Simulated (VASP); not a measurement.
## NiSO: single point with r2SCAN

NiSO, a slab with vacuum:

```xyz
3
Lattice="3.4144 0.0000 0.0000 -1.7072 2.9570 0.0000 0.0000 0.0000 29.0966" Properties=species:S:1:pos:R:3 pbc="T T T"
Ni    0.0000    1.9713    9.0024
O     1.7072    0.9857    9.8456
S     1.7072    0.9857    8.1520
```

```
Program                : VASP 6.6.1
Task                   : single point
Functional             : r2SCAN
Potentials or basis    : VASP PAW PBE potentials, release 64 (Ni, O, S)
Cutoff                 : 520 eV
k mesh                 : 12 × 12 × 1
Occupations            : fermi-dirac, width 0.02 eV
Spin                   : no spin polarisation
Dipole correction      : yes
Further INCAR settings : ALGO = Normal; EDIFF = 1e-06; NBANDS = 18
```

- Largest force: 0.021 eV/Å
- Band gap on the k mesh: 0.29 eV (least direct gap 0.77 eV)

Forces on the atoms (eV/Å):
```
Ni   0.000  0.000  0.002
O    0.000  0.000 -0.021
S    0.000  0.000  0.019
```

Levels at points of the mesh, in eV from the valence-band top:
```tsv
k point	band 7	band 8	band 9	band 10	band 11	band 12	band 13	band 14	band 15	band 16
(0.00, 0.00, 0.00)	-3.65	-2.16	-1.10	-1.10	0.00	0.80	0.80	3.31	3.94	4.50
(0.50, 0.00, 0.00)	-4.34	-2.54	-2.41	-1.90	-1.46	0.64	2.13	5.33	6.43	7.91
```

It took 9.1 min on 1 thread of Intel(R) Xeon(R) Platinum 8488C (Sapphire Rapids) (shared host), peak memory 0.51 GiB.

Caveat: the PAW data sets were made with another functional, which shifts forces and pressure a little. Spin polarisation is off, so any magnetic state and its effect on volume and gap are missing.
